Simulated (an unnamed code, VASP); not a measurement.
Au in VASP and in the unnamed code

```
Au
1.0
     0.00000    1.87421    2.43647
     1.87421    0.00000    2.43647
     1.87421    1.87421    0.00000
Au
1
Direct
  0.00000 0.00000 0.00000
```

Alike in both runs: task single point; functional PBE; k mesh 22 × 22 × 22; occupations gaussian, width 0.15 eV; no spin polarisation.

```csv
,VASP,unnamed code
version,VASP 6.6.1,unnamed code
potentials or method,"VASP PAW PBE potentials, release 64 (Au)","scalar-relativistic, plane waves, PAW"
plane-wave cutoff (eV),520,420
valence electrons in the cell,11,19
```

```tsv
	VASP	unnamed code	unnamed code less VASP
gap on the k mesh at the Fermi level (eV)	none	none	-
pressure (GPa)	14.6	14.9	+0.31
traceless stress, the component that is largest in VASP (GPa)	-15.79	-15.89	-0.108
```

A gap of «none» marks a metal or a gap that the smearing closes. VASP's potentials hold 11 valence electrons a cell and the unnamed code's 19, so a difference there can come from the potentials and not from the codes.

Spin-orbit coupling is off throughout.

Run times:

- unnamed code: 11 s of wall time on 1 thread of an Arm Neoverse V1, started by `dft run input.yaml --threads 1 --pin off --max-ram 2560MiB --backend cpu --events-out ev --progress --plain --runs-dir out`.

Each run was timed once on a host shared with other jobs, which can slow it. A time includes anything else that the run computed. The unnamed code was a development build. These times show the scale of the cost.
